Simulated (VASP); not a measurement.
Input of a VASP 6.6.1 run:

The input INCAR:

```
SYSTEM = Ni
PREC     = Accurate       ! precision mode
ENCUT    = 520            ! plane-wave cutoff, eV
EDIFF    = 1E-6           ! SCF threshold, eV
ISMEAR   = -1             ! smearing method
SIGMA    = 0.1            ! smearing width, eV
LREAL    = .FALSE.        ! projectors in reciprocal space
LASPH    = .TRUE.         ! aspherical terms in the spheres
NELM     = 150            ! most SCF steps
ALGO     = Normal         ! electronic algorithm
ISIF     = 2              ! what is computed and relaxed
LWAVE    = .FALSE.        ! write WAVECAR
LCHARG   = .FALSE.        ! write CHGCAR
ISPIN    = 2              ! spin polarisation
MAGMOM   = 1 1 1 1 1 1 1  ! initial moments
LORBIT   = 11             ! projections on sites
LMAXMIX  = 4              ! l up to which the mixer works
LDIPOL   = .TRUE.       
IDIPOL   = 3            
DIPOL    = 0.5 0.5 0.500
GGA      = PS             ! functional
NBANDS   = 48             ! bands
```

Contents of KPOINTS:

```
Automatic mesh
0
G
  15 15 1
  0 0 0
```

Contents of POSCAR:

```
Ni
1.0
    2.4497650193      0.0000000000      0.0000000000
   -1.2248825097      2.1215587400      0.0000000000
    0.0000000000      0.0000000000     28.0013000000
Ni
7
Direct
    0.0000000000      0.0000000000      0.2866766141
    0.3333333333      0.6666666667      0.3571365265
    0.6666666667      0.3333333333      0.4285352688
    0.0000000000      0.0000000000      0.4999998524
    0.3333333333      0.6666666667      0.5714645271
    0.6666666667      0.3333333333      0.6428635251
    0.0000000000      0.0000000000      0.7133236856
```

Potentials or basis: VASP PAW PBE potentials, release 64 (Ni).

The run is started by

```bash
$ cat potpaw_PBE.64/Ni/POTCAR > POTCAR
$ mpirun -np 1 vasp_std > vasp.out
```

Q: Predict the net moment.

A: 4.46 μB per cell.

Q: Predict the site moments.

A: Ni +0.67, +0.66, +0.62, +0.61 (each value once) μB.

Forces on the atoms (eV/Å):
```
Ni   0.000  0.000 -0.002
Ni   0.000  0.000  0.003
Ni   0.000  0.000  0.000
Ni   0.000  0.000  0.000
Ni   0.000  0.000  0.000
Ni   0.000  0.000 -0.003
Ni   0.000  0.000  0.002
```

Caveat: the PAW data sets were made with another functional, which shifts forces and pressure a little.

Timing: the PBEsol single point behind this (7 atoms in its input) needed 26 min of wall time on one MPI rank of Intel Xeon Platinum 8259CL (Skylake/Cascade Lake). The host was shared, so the time is rough.
